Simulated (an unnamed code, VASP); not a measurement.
Given: the input of a run of VASP 6.6.1 on Te.

The input INCAR:

```
SYSTEM = Te
PREC = Accurate ; ENCUT = 520
EDIFF = 1E-7 ; ISMEAR = -1
SIGMA = 0.05 ; LREAL = .False.
LASPH = .True. ; NELM = 60
ALGO = Normal ; ISIF = 2
LWAVE = .False. ; LCHARG = .False.
NBANDS = 16
```

KPOINTS

```
regular mesh
0
Gamma
  7 7 5
  0 0 0
```

The input POSCAR:

```
Te
1.0
    3.8952160867     -2.1903349161      0.0000000000
    3.8952160867      2.1903349161      0.0000000000
   -0.0961401773      0.0000000000      6.0932986579
Te
3
Direct
    0.0000000000      0.0000000000      0.0000000000
    0.3094466100      0.3094466100      0.3388094900
    0.6905533900      0.6905533900      0.6611905100
```

Potentials or basis: VASP PAW LDA potentials, release 64 (Te).

The run is started by

```console
$ cat potpaw_LDA.64/Te/POTCAR > POTCAR
$ mpirun -np 1 vasp_std > vasp.out
```

**Question.** Set up the same calculation for the unnamed code. Potentials there: all-electron LAPW, scalar-relativistic.

**Answer.** As run (the cutoff follows the program's own potentials):

input.yaml

```yaml
crystal:
  lattice:
    - [3.8952160867, -2.1903349161, 0.0]
    - [3.8952160867, 2.1903349161, 0.0]
    - [-0.0961401773, 0.0, 6.0932986579]
  atoms:
    - { symbol: Te, position: [0.0, 0.0, 0.0] }
    - { symbol: Te, position: [0.30944661, 0.30944661, 0.33880949] }
    - { symbol: Te, position: [0.69055339, 0.69055339, 0.66119051] }
kpoints:
  mp_grid: { grid: [7, 7, 5] }
scf:
  occupations: { method: fermi_dirac, width: 0.05 }
hamiltonian:
  xc: lda
  pseudopotentials: { kind: all_electron, lapw: { basis_error: 0.002 } }
output:
  forces: true
  stress: true
  eigenvalues: true
```

Potentials or basis: all-electron LAPW, scalar-relativistic.

Command:

```sh
$ dft run input.yaml --threads 2 --pin off --max-ram 8192MiB --backend cpu --events-out ev --progress --plain --runs-dir out
```

Both were run:

|  | VASP | unnamed code | unnamed code less VASP |
| --- | --- | --- | --- |
| pressure (GPa) | -5.1 | -5.1 | -0.02 |
| traceless stress, the component that is largest in VASP (GPa) | -0.82 | -0.84 | -0.018 |
| rms of the force components (eV/Å) | 0.032 | 0.038 | +0.0065 |

LDA's correlation is that of Perdew and Zunger in VASP and of Perdew and Wang (1992) in the unnamed code. Atom by atom the forces differ by 0.007 eV/Å (rms over components). The unnamed code ran all-electron here, and VASP with PAW potentials.

Spin-orbit coupling is off throughout.

How long it took:

|  | VASP | unnamed code |
| --- | --- | --- |
| wall time | not given | 14 s |
| run on | 1 core | 2 threads |
| processor | Intel Xeon Platinum 8488C (Sapphire Rapids) | Arm Neoverse V2 |
| launch command | `mpirun -np 1 vasp_std > vasp.out` | `dft run input.yaml --threads 2 --pin off --max-ram 8192MiB --backend cpu --events-out ev --progress --plain --runs-dir out` |

Each run was timed once on a host shared with other jobs, which can slow it. A run may also have computed things that aren't shown. The unnamed code was a development build.
